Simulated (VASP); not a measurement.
# CaO: single point with PBE

Crystal: CaO.

```
CELL_PARAMETERS angstrom
0.00000 2.60673 2.60673
2.60673 0.00000 2.60673
2.60673 2.60673 0.00000
ATOMIC_POSITIONS crystal
Ca 0.00000 0.00000 0.00000
O 0.25000 0.25000 0.25000
```

```yaml
Program: VASP 6.6.1
Task: single point
Functional: PBE
Potentials_or_basis: VASP PAW PBE potentials, release 64 (Ca_sv, O)
Cutoff: 600 eV
k_mesh: 10 × 10 × 10
Occupations: gaussian, width 0.01 eV
Spin: no spin polarisation
Dipole_correction: no
Further_INCAR_settings: ALGO = Normal; EDIFF = 1e-06; NBANDS = 15
```

The pressure is 1.8 GPa and the band gap on the k mesh is 3.33 eV (least direct gap 3.95 eV).

Levels at points of the mesh, in eV from the valence-band top:
```
           k point  band 4  band 5  band 6  band 7  band 8  band 9  band 10  band 11  band 12  band 13
(0.00, 0.00, 0.00)  -18.09  -14.79   -0.63   -0.63   -0.63    3.33     7.97     7.97     9.60     9.60
(0.50, 0.00, 0.00)  -18.14  -14.14   -0.99   -0.37   -0.37    6.14     7.88     7.88     8.23     9.38
(0.50, 0.50, 0.00)  -18.23  -13.94   -1.43    0.00    0.00    4.93     6.63     9.01     9.34     9.34
```

Wall time 22 s on 1 thread of Intel Xeon 8259CL (shared host), peak memory 0.19 GiB.

Caveat: the structure was generated, so it needn't be the stable form of CaO. A k mesh can miss the band edges.
